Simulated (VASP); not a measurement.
# Si (Fd-3m) in VASP: electric field gradients with PBE

Aim: the electric field gradients of Si with PBE.

Everything below comes from runs of VASP 6.6.1. Logs are shortened: lines on timing, memory, paths and dates and some standing lists are left out, and cuts for length are marked.

### 1 The cell of the first run

It takes space group Fd-3m (No. 227, cubic). The conventional cell has a = 5.427 Å, b = 5.427 Å, c = 5.427 Å, α = 90.00°, β = 90.00°, γ = 90.00°. Si (site symmetry -43m) has 4 Si at 2.35 Å within 3.1 Å.

### 2 Electric field gradients, PBE

INCAR

```
PREC = Accurate
ENCUT = 400
EDIFF = 1E-8
ISMEAR = -1
SIGMA = 0.05
LREAL = F
LASPH = T
NELM = 120
ALGO = Normal
ISIF = 2
LWAVE = F
LCHARG = F
GGA = PE
LEFG = T
NBANDS = 11
GGA_COMPAT = F
```

KPOINTS

```
Automatic mesh
0
Gamma
  9 9 9
```

POSCAR

```
Si
1.0
    0.0000000000      2.7135600000      2.7135600000
    2.7135600000      0.0000000000      2.7135600000
    2.7135600000      2.7135600000      0.0000000000
Si
2
Direct
    0.7500000000      0.7500000000      0.7500000000
    0.5000000000      0.5000000000      0.5000000000
```

Potentials or basis: VASP PAW PBE potentials, release 64 (Si).

The run is started by

```sh
$ cat potpaw_PBE.64/Si/POTCAR > POTCAR
$ mpirun -np 1 vasp_std > vasp.out
```

OUTCAR:

```text
PREC = Accurate
   ENCUT = 400
   EDIFF = 1E-8
   ISMEAR = -1
   LREAL = F
   LASPH = T
   NELM = 120
   ISIF = 2
   GGA = PE

 ion  position               nearest neighbor table
   1  0.750  0.750  0.750-   2 2.35   2 2.35   2 2.35   2 2.35
   2  0.500  0.500  0.500-   1 2.35   1 2.35   1 2.35   1 2.35

  LATTYP: Found a face centered cubic cell.
 ALAT       =     5.4271200000

  Lattice vectors:

 A1 = (   0.0000000000,   2.7135600000,   2.7135600000)
 A2 = (   2.7135600000,   0.0000000000,   2.7135600000)
 A3 = (   2.7135600000,   2.7135600000,   0.0000000000)

Analysis of symmetry for initial positions (statically):
=====================================================================
 Subroutine PRICEL returns:
 Original cell was already a primitive cell.

 Routine SETGRP: Setting up the symmetry group for a
 face centered cubic supercell.

 Subroutine GETGRP returns: Found 48 space group operations
 (whereof 24 operations were pure point group operations)
 out of a pool of 48 trial point group operations.

The static configuration has the point symmetry T_d .
 The point group associated with its full space group is O_h .

Analysis of symmetry for dynamics (positions and initial velocities):
=====================================================================
 Subroutine PRICEL returns:
 Original cell was already a primitive cell.

 Routine SETGRP: Setting up the symmetry group for a
 face centered cubic supercell.

 Subroutine GETGRP returns: Found 48 space group operations
 (whereof 24 operations were pure point group operations)
 out of a pool of 48 trial point group operations.

The dynamic configuration has the point symmetry T_d .
 The point group associated with its full space group is O_h .

 Subroutine INISYM returns: Found 48 space group operations
 (whereof 24 operations are pure point group operations),
 and found     1 'primitive' translations

----------------------------------------------------------------------------------------

                                     Primitive cell

  volume of cell :      39.9621

  direct lattice vectors                    reciprocal lattice vectors
     0.000000000  2.713560000  2.713560000    -0.184259792  0.184259792  0.184259792
     2.713560000  0.000000000  2.713560000     0.184259792 -0.184259792  0.184259792
     2.713560000  2.713560000  0.000000000     0.184259792  0.184259792 -0.184259792

  length of vectors
     3.837553354  3.837553354  3.837553354     0.319147321  0.319147321  0.319147321

  position of ions in fractional coordinates (direct lattice)
     0.750000000  0.750000000  0.750000000
     0.500000000  0.500000000  0.500000000

  ion indices of the primitive-cell ions
   primitive index   ion index
                 1           1
                 2           2

----------------------------------------------------------------------------------------

 KPOINTS: Automatic mesh

Automatic generation of k-mesh.
 Grid dimensions read from file:
 generate k-points for:    9    9    9

 Generating k-lattice:

  Cartesian coordinates                     Fractional coordinates (reciprocal lattice)
    -0.020473310  0.020473310  0.020473310     0.111111111  0.000000000  0.000000000
     0.020473310 -0.020473310  0.020473310     0.000000000  0.111111111  0.000000000
     0.020473310  0.020473310 -0.020473310     0.000000000  0.000000000  0.111111111

  Length of vectors
     0.035460813  0.035460813  0.035460813

  Shift w.r.t. Gamma in fractional coordinates (k-lattice)
     0.000000000  0.000000000  0.000000000

 Subroutine IBZKPT returns following result:
 ===========================================

 Found     35 irreducible k-points:

 Following reciprocal coordinates:
            Coordinates               Weight
  0.000000  0.000000  0.000000      1.000000
  0.111111  0.000000  0.000000      8.000000
  0.222222  0.000000  0.000000      8.000000
  0.333333  0.000000  0.000000      8.000000
  0.444444  0.000000  0.000000      8.000000
  0.111111  0.111111  0.000000      6.000000
[... 16 lines left out ...]
 -0.333333  0.333333  0.000000     12.000000
  0.444444  0.444444  0.000000      6.000000
 [... further k-points ...]
   k-points           NKPTS =     35   k-points in BZ     NKDIM =     35   number of bands    NBANDS=     11
   number of dos      NEDOS =    301   number of ions     NIONS =      2
   total plane-waves  NPLWV =  21952
   dimension x,y,z NGX =    28 NGY =   28 NGZ =   28
   dimension x,y,z NGXF=    56 NGYF=   56 NGZF=   56
   ions per type =               2
   NGX,Y,Z   is equivalent  to a cutoff of  12.13, 12.13, 12.13 a.u.
   NGXF,Y,Z  is equivalent  to a cutoff of  24.26, 24.26, 24.26 a.u.
 SYSTEM =  unknown system
   PREC   = accura    normal or accurate (medium, high low for compatibility)
   ISTART =      0    job   : 0-new  1-cont  2-samecut
   ICHARG =      2    charge: 1-file 2-atom 10-const
   ISPIN  =      1    spin polarized calculation?
   LNONCOLLINEAR =      F non collinear calculations
   LSORBIT =      F    spin-orbit coupling
   LASPH  =      T    aspherical Exc in radial PAW
   ENCUT  =  400.0 eV  29.40 Ry    5.42 a.u.   6.26  6.26  6.26*2*pi/ulx,y,z
   NELM   =    120;   NELMIN=  2; NELMDL= -5     # of ELM steps
   EDIFF  = 0.1E-07   stopping-criterion for ELM
   LREAL  =      F    real-space projection
   EDIFFG = 0.1E-06   stopping-criterion for IOM
   NSW    =      0    number of steps for IOM
   IBRION =     -1    ionic relax: 0-MD 1-quasi-New 2-CG
   NFREE  =      0    steps in history (QN), initial steepest desc. (CG)
   ISIF   =      2    stress and relaxation
   ISYM   =      2    0-nonsym 1-usesym 2-fastsym
   POTIM  = 0.5000    time-step for ionic-motion
   TEBEG  =    0.0;   TEEND  =   0.0 temperature during run
   PSTRESS=    0.0 pullay stress
   NELECT =       8.0000    total number of electrons
   NUPDOWN=      -1.0000    fix difference up-down
   EMIN   =  10.00;   EMAX   =-10.00  energy-range for DOS
   EFERMI =   0.00;   METHOD = LEGACY
   ISMEAR =    -1;   SIGMA  =   0.05  broadening in eV -4-tet -1-fermi 0-gaus
   EFERMI_NEDOS =   21; number of points for ismear=-14 and -15
   IALGO  =     38    algorithm
   IMIX   =      4    mixing-type and parameters
     AMIX     =   0.40;   BMIX     =  1.00
     AMIX_MAG =   1.60;   BMIX_MAG =  1.00
  volume/ion in A,a.u.               =      19.98       134.84
  Fermi-wavevector in a.u.,A,eV,Ry     =   0.957684  1.809760 12.478691  0.917158
  Thomas-Fermi vector in A             =   2.086724
   LORBIT       =      0    0 simple, 1 ext, 2 COOP (PROOUT), +10 PAW based schemes
   GGA     = PE    functional components
   LHFCALC =     F    Hartree Fock is set to
   AEXX    =    0.0000 exact exchange contribution
   IVDW    =     0    specifies the selected vdW correction
   LEPSILON=     F    determine dielectric tensor
   LRPA    =     F    only Hartree local field effects (RPA)
 non-spin polarized calculation
  energy-cutoff  :      400.00
  volume of cell :       39.96
 maximum number of plane-waves:       745
 NGX is ok and might be reduce to    28

 number of electron       8.0000001 magnetization

 Free energy of the ion-electron system (eV)
  ---------------------------------------------------
  ext. energy  EPLUGINS =         0.00000000
  ---------------------------------------------------
  free energy    TOTEN  =       -10.84196557 eV

  energy without entropy =      -10.84193860  energy(sigma->0) =      -10.84195208

 E-fermi :   6.1199     XC(G=0):  -9.4165

 val. band max:        5.8465733391   @ k =   0.0000   0.0000   0.0000
 cond. band min:       6.4274191791   @ k =   0.4444   0.4444   0.0000
 fundamental gap:      0.5808458400
 Fermi energy:         6.1199151654

 k-point     1 :       0.0000    0.0000    0.0000
  band No.  band energies     occupation
      1      -6.1246      2.00000
      2       5.8466      1.99159
      3       5.8466      1.99159
      4       5.8466      1.99159
      5       8.4131      0.00000
      6       8.4131      0.00000
      7       8.4131      0.00000
      8       9.2431      0.00000
      9      13.5694      0.00000
     10      13.5694      0.00000
     11      13.8145      0.00000

 k-point     2 :       0.1111    0.0000    0.0000
  band No.  band energies     occupation
      1      -5.9629      2.00000
      2       4.5036      2.00000
      3       5.6088      1.99993
      4       5.6088      1.99993
      5       8.3996      0.00000
      6       8.7633      0.00000
      7       8.7633      0.00000
      8      10.3438      0.00000
      9      13.1551      0.00000
     10      13.1551      0.00000
     11      14.4626      0.00000

 k-point     3 :       0.2222    0.0000    0.0000
  band No.  band energies     occupation
      1      -5.4874      2.00000
      2       2.4249      2.00000
      3       5.1844      2.00000
      4       5.1844      2.00000
      5       7.9900      0.00000
      6       9.2917      0.00000
      7       9.2917      0.00000
      8      12.3136      0.00000
      9      12.9313      0.00000
     10      12.9313      0.00000
     11      14.9526      0.00000

 k-point     4 :       0.3333    0.0000    0.0000
  band No.  band energies     occupation
      1      -4.7453      2.00000
      2       0.5098      2.00000
      3       4.8461      2.00000
      4       4.8461      2.00000
      5       7.6197      0.00000
      6       9.3551      0.00000
      7       9.3551      0.00000
      8      13.7258      0.00000
      9      13.8358      0.00000
     10      13.8358      0.00000
     11      14.9847      0.00000
[... 239 lines left out ...]
 k-point    22 :      -0.4444    0.3333    0.0000
  band No.  band energies     occupation
      1      -2.6798      2.00000
      2      -1.1156      2.00000
      3       1.7919      2.00000
      4       3.3774      2.00000
      5       7.0111      0.00000
      6       9.4932      0.00000
      7      13.0830      0.00000
      8      13.2284      0.00000
      9      15.3497      0.00000
     10      15.3601      0.00000
     11      19.3648      0.00000

 k-point    23 :      -0.3333    0.3333    0.0000
  band No.  band energies     occupation
      1      -2.8540      2.00000
      2      -0.9254      2.00000
      3       1.4279      2.00000
      4       3.7335      2.00000
      5       7.4132      0.00000
      6      11.6485      0.00000
      7      12.3331      0.00000
      8      12.9372      0.00000
      9      13.2994      0.00000
     10      13.5147      0.00000
     11      20.2328      0.00000

 k-point    24 :       0.4444    0.4444    0.0000
  band No.  band energies     occupation
      1      -2.8001      2.00000
      2      -1.0816      2.00000
      3       3.0410      2.00000
      4       3.0410      2.00000
      5       6.4274      0.00426
      6       6.8261      0.00000
      7      15.2097      0.00000
      8      15.2097      0.00000
      9      17.3778      0.00000
     10      17.6126      0.00000
     11      17.6126      0.00000

 [... further k-points ...]

------------------------ aborting loop because EDIFF is reached ----------------------------------------

  FORCE on cell =-STRESS in cart. coord.  units (eV):
  Direction    XX          YY          ZZ          XY          YZ          ZX
  --------------------------------------------------------------------------------------
  -------------------------------------------------------------------------------------
  Total        0.5311918      0.5311918      0.5311918      0.0000000      0.0000000      0.0000000
  in kB       21.2967666     21.2967666     21.2967666      0.0000000      0.0000000      0.0000000
  external PRESSURE =      21.2967666 kB  Pullay stress =       0.0000000 kB

 VOLUME and BASIS-vectors are now :
 -----------------------------------------------------------------------------
  energy-cutoff  :      400.00
  volume of cell :       39.96
      direct lattice vectors                 reciprocal lattice vectors
     0.000000000  2.713560000  2.713560000    -0.184259792  0.184259792  0.184259792
     2.713560000  0.000000000  2.713560000     0.184259792 -0.184259792  0.184259792
     2.713560000  2.713560000  0.000000000     0.184259792  0.184259792 -0.184259792

 POSITION                                       TOTAL-FORCE (eV/Angst)
 -----------------------------------------------------------------------------------
      4.07034      4.07034      4.07034        -0.000000     -0.000000     -0.000000
      2.71356      2.71356      2.71356         0.000000      0.000000      0.000000
 -----------------------------------------------------------------------------------
    total drift:                                0.000000      0.000000     -0.000000

  FREE ENERGIE OF THE ION-ELECTRON SYSTEM (eV)
  ---------------------------------------------------
  free  energy   TOTEN  =       -10.8419655656 eV

  energy  without entropy=      -10.8419385999  energy(sigma->0) =      -10.84195208

 Electric field gradients (V/A^2)
---------------------------------------------------------------------
 ion       V_xx      V_yy      V_zz      V_xy      V_xz      V_yz
---------------------------------------------------------------------
   1      -0.000     0.000     0.000    -0.000    -0.000    -0.000
   2      -0.000     0.000     0.000    -0.000    -0.000    -0.000
---------------------------------------------------------------------

 Electric field gradients after diagonalization (V/A^2)
 (convention: |V_zz| > |V_xx| > |V_yy|)
----------------------------------------------------------------------
 ion       V_xx      V_yy      V_zz     asymmetry (V_yy - V_xx)/ V_zz
----------------------------------------------------------------------
   1       0.000     0.000    -0.000       0.000
   2       0.000     0.000    -0.000       0.000
----------------------------------------------------------------------

           NMR quadrupolar parameters

 Cq : quadrupolar parameter    Cq=e*Q*V_zz/h
 eta: asymmetry parameters     (V_yy - V_xx)/ V_zz
 Q  : nuclear electric quadrupole moment in mb (millibarn)
----------------------------------------------------------------------
 ion       Cq(MHz)       eta       Q (mb)
----------------------------------------------------------------------
   1      -0.000       0.000       1.000
   2      -0.000       0.000       1.000
----------------------------------------------------------------------
```

Wall time 12 s (1 thread of Intel Xeon 8481C, shared host); peak memory 0.14 GiB.

Results:

- Free energy: -10.8420 eV
- Pressure: 2.1 GPa
- Band gap on the k mesh: 0.58 eV (least direct gap 2.57 eV)
- Largest electric field gradient by atom: under 0.05 V/Å² on every atom

Caveat: an odd mesh through Γ misses points on the zone boundary, where band edges can lie.
